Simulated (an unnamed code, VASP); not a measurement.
Sn: VASP beside the unnamed code

```
Sn
1.0
     0.00000    3.31051    3.24560
     3.31051    0.00000    3.24560
     3.31051    3.31051    0.00000
Sn
2
Direct
  0.50000 0.50000 0.50000
  0.75000 0.75000 0.75000
```

Change from the starting cell: equal xx and yy strain of +2 %, PAW files.

Alike in both runs: task electric field gradients; functional LDA; k mesh 9 × 9 × 9; occupations fermi-dirac, width 0.03 eV; no spin polarisation.

|  | VASP | unnamed code |
| --- | --- | --- |
| version | VASP 6.6.1 | unnamed code |
| potentials or method | VASP PAW LDA potentials, release 64 (Sn_d) | PAW with the unnamed code's default frozen-core files, scalar-relativistic |
| plane-wave cutoff (eV) | 400 | 420 |
| valence electrons in the cell | 28 | 28 |

The unnamed code gave:

* pressure (GPa): -1.9
* traceless stress, the component that is largest in VASP (GPa): 0.36
* size of Vzz on the site where it differs most (V/Å²): 5.1

Q: What did VASP give for the same quantities?

A: Pressure (GPa): -1.9; traceless stress, the component that is largest in VASP (GPa): 0.37; size of Vzz on the site where it differs most (V/Å²): 4.7.

LDA's correlation is that of Perdew and Zunger in VASP and of Perdew and Wang (1992) in the unnamed code.

Run times:

|  | VASP | unnamed code |
| --- | --- | --- |
| wall time | not given | 8.7 s |
| run on | 1 core | 1 thread |
| processor | Intel Xeon 8259CL | Arm Neoverse V1 |
| launch command | `mpirun -np 1 vasp_std > vasp.out` | `dft run input.yaml --threads 1 --pin off --max-ram 3072MiB --backend cpu --events-out ev --progress --plain --runs-dir out` |

Each run was timed once on a host shared with other jobs, which can slow it. A time includes anything else that the run computed. The unnamed code was a development build.
